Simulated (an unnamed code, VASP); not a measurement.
Two plane-wave programs on SiC

Contents of INCAR:

```
SYSTEM = SiC
PREC = Accurate
ENCUT = 520
EDIFF = 1E-6
ISMEAR = 0
SIGMA = 0.04
LREAL = .False.
LASPH = .True.
NELM = 120
ALGO = Normal
ISIF = 2
LWAVE = .False.
LCHARG = .True.
LDIPOL = .True.
IDIPOL = 3
DIPOL = 0.5 0.5 0.608
GGA = CA
LELF = .True.
LVHAR = .True.
LVACPOTAV = .True.
NBANDS = 11
GGA_COMPAT = .False.
NELMDL = -8
```

The input KPOINTS:

```
regular mesh
0
Gamma
  12 12 1
  0 0 0
```

POSCAR

```
SiC
1.0
    3.1101525715      0.0000000000      0.0000000000
   -1.5550762857      2.6934711365      0.0000000000
    0.0000000000      0.0000000000     18.0000000000
Si C
1 1
Direct
    0.0000000000      0.0000000000      0.6074550827
    0.6666666667      0.3333333333      0.6077715687
```

Input for the unnamed code:

```yaml
crystal:
  lattice:
    - [3.1101525715, 0.0, 0.0]
    - [-1.5550762857, 2.6934711365, 0.0]
    - [0.0, 0.0, 18.0]
  atoms:
    - { symbol: Si, position: [0.0, 0.0, 0.6074550827] }
    - { symbol: C, position: [0.6666666667, 0.3333333333, 0.6077715687] }
basis:
  ecutwfc: 420
kpoints:
  mp_grid: { grid: [12, 12, 1] }
hamiltonian:
  xc: lda
  pseudopotentials: { kind: paw, paw: { folder: soft_1 } }
scf:
  occupations: { method: gaussian, width: 0.04 }
  n_extra_bands: 6
  max_iter: 160
output:
  forces: true
  eigenvalues: true
  write_density: true
  write_potential: true
  elf: true
  volumetric_format: npy
efield:
  axis: 3
  dipole_correction: true
```

Alike in both runs: task single point; functional LDA; k mesh 12 × 12 × 1; occupations gaussian, width 0.04 eV; no spin polarisation.

|  | VASP | unnamed code |
| --- | --- | --- |
| version | VASP 6.6.1 | unnamed code |
| potentials or method | VASP PAW LDA potentials, release 64 (Si, C), cutoff 520 eV | scalar-relativistic, plane waves, PAW |
| valence electrons in the cell | 8 | 8 |

```tsv
	VASP	unnamed code	unnamed code less VASP
gap on the k mesh at the Fermi level (eV)	2.44	2.45	+0.012
least direct gap on the mesh (eV)	2.45	2.46	+0.012
rms of the force components (eV/Å)	0.021	0.021	+0.0001
```

LDA's correlation is that of Perdew and Zunger in VASP and of Perdew and Wang (1992) in the unnamed code. Atom by atom the forces differ by 0.000 eV/Å (rms over components). The unnamed code's warnings: xc potential rough in thin density.

How long it took:

|  | unnamed code | VASP |
| --- | --- | --- |
| wall time | 2.6 s | not given |
| run on | 2 threads | 1 core |
| processor | Intel Xeon Platinum 8488C (Sapphire Rapids) | Intel Xeon 6975P-C (Granite Rapids) |
| launch command | `dft run input.yaml --threads 2 --pin off --max-ram 5120MiB --backend cpu --events-out ev --progress --plain --runs-dir out` | `mpirun -np 1 vasp_std > vasp.out` |

Each run was timed once on a shared host, so it is rough. A time includes anything else that the run computed. The unnamed code was a development build.
